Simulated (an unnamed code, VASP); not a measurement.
# ZrO2: VASP beside the unnamed code

```
Zr O
1.0
     0.00000    2.54471    2.54471
     2.54471    0.00000    2.54471
     2.54471    2.54471    0.00000
Zr O
1 2
Direct
  0.00000 0.00000 0.00000
  0.25000 0.25000 0.25000
  0.75000 0.75000 0.75000
```

Alike in both runs: task single point; functional r2SCAN; k mesh 8 × 8 × 8; no spin polarisation.

|  | VASP | unnamed code |
| --- | --- | --- |
| version | VASP 6.6.1 | unnamed code |
| potentials or method | VASP PAW PBE potentials, release 64 (Zr_sv, O) | plane waves, PAW |
| plane-wave cutoff (eV) | 660 | 500 |
| occupations | gaussian, width 0.01 eV | fixed |
| valence electrons in the cell | 24 | 24 |

The unnamed code gave:

```
gap on the k mesh at the Fermi level (eV) : 3.89
pressure (GPa)                            : 0.0
```

**Question.** Which values does VASP return?

**Answer.** gap on the k mesh at the Fermi level (eV): 3.87; pressure (GPa): 0.0.

VASP's potentials were made for PBE, not for r2SCAN.

How long it took:

|  | VASP | unnamed code |
| --- | --- | --- |
| wall time | not given | 1.3 s |
| run on | 1 core | 2 threads |
| processor | AMD EPYC 9R45 (Zen 5) | AMD EPYC 7R13 (Zen 3) |
| launch command | `mpirun -np 1 vasp_std > vasp.out` | `dft run input.yaml --threads 2 --pin off --max-ram 20275MiB --backend cpu --events-out ev --progress --plain --runs-dir out` |

Each run was timed once on a shared host, so it is rough. A run may also have computed things that aren't shown. The unnamed code was a development build.
